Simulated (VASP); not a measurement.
Set up this calculation in VASP 6.6.1, as the native input.

```yaml
Task: single point
Functional: PBE
Potentials_or_basis: VASP PAW PBE potentials, release 64 (Si, Br)
Cutoff: 520 eV
k_mesh: 12 × 12 × 10
Occupations: gaussian, width 0.1 eV
Spin: no spin polarisation
Dipole_correction: no
Further_INCAR_settings: ALGO = Normal; EDIFF = 1e-06; NBANDS = 19
```

The structure of SiBr lies in POSCAR:

```
SiBr
1.0
    5.3029641062      0.0000000000      0.0000000000
   -2.6514820531      4.5925016314      0.0000000000
    0.0000000000      0.0000000000      4.9650359492
Si Br
2 2
Direct
    0.3333333333      0.6666666667      0.0000000000
    0.6666666667      0.3333333333      0.0000000000
    0.3333333333      0.6666666667      0.5000000000
    0.6666666667      0.3333333333      0.5000000000
```

The cell was generated, and may not be a known phase.

The input as run:

INCAR

```
SYSTEM = SiBr
ALGO = Normal
EDIFF = 1E-6
ENCUT = 520
GGA = PE
ISIF = 2
ISMEAR = 0
LASPH = .TRUE.
LCHARG = .TRUE.
LELF = .TRUE.
LREAL = .FALSE.
LVHAR = .TRUE.
LWAVE = .FALSE.
NBANDS = 19
NELM = 100
PREC = Accurate
SIGMA = 0.1
```

KPOINTS

```
k-points
0
G
  12 12 10
  0 0 0
```

Potentials or basis: VASP PAW PBE potentials, release 64 (Si, Br).

Command:

```console
$ cat potpaw_PBE.64/Si/POTCAR potpaw_PBE.64/Br/POTCAR > POTCAR
$ mpirun -np 1 vasp_std > vasp.out
```

It gave:

| Property | Result |
| --- | --- |
| Pressure | 0.0 GPa |
| Band gap on the k mesh | zero (bands 11 and 12 overlap by 0.90 eV) |

Run time: 97 s on 1 thread of Intel(R) Xeon(R) 6975P-C (Granite Rapids) (shared host), peak memory 0.37 GiB.
